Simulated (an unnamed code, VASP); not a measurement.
SiW3 in VASP and in the unnamed code

```xyz
4
Lattice="-2.6038 2.6038 2.6038 2.6038 -2.6038 2.6038 2.6038 2.6038 -2.6038" Properties=species:S:1:pos:R:3 pbc="T T T"
Si    0.0000    0.0000   -0.0750
W     0.0000    0.0000    2.6038
W     0.0000    2.6038    0.0000
W     2.6038    0.0000    0.0000
```

Change from the starting cell: all Si atoms moved +0.075 Å, as atom 1 towards its neighbour atom 2 (W) at 2.604 Å.

Alike in both runs: task single point; functional PBE; k mesh 14 × 14 × 14; occupations gaussian, width 0.15 eV; no spin polarisation.

|  | VASP | unnamed code |
| --- | --- | --- |
| version | VASP 6.6.1 | unnamed code |
| potentials or method | VASP PAW PBE potentials, release 64 (Si, W_sv) | scalar-relativistic, plane waves, PAW |
| plane-wave cutoff (eV) | 520 | 420 |
| valence electrons in the cell | 46 | 46 |

```csv
,VASP,unnamed code,unnamed code less VASP
gap on the k mesh at the Fermi level (eV),none,none,-
pressure (GPa),0.5,0.2,-0.34
"traceless stress, the component that is largest in VASP (GPa)",0.44,0.43,-0.002
rms of the force components (eV/Å),0.214,0.214,+0.0001
```

Atom by atom the forces differ by 0.000 eV/Å (rms over components). A gap of «none» marks a metal or a gap that the smearing closes.

Spin-orbit coupling is off throughout.

Time and hardware:

- unnamed code: 40 s of wall time on 1 thread of an Intel Xeon Platinum 8259CL (Skylake/Cascade Lake), started by `dft run input.yaml --threads 1 --pin off --max-ram 2560MiB --backend cpu --events-out ev --progress --plain --runs-dir out`.

Each time is that of a single run on a host shared with other jobs, which can slow it. A time includes anything else that the run computed. The unnamed code was a development build.
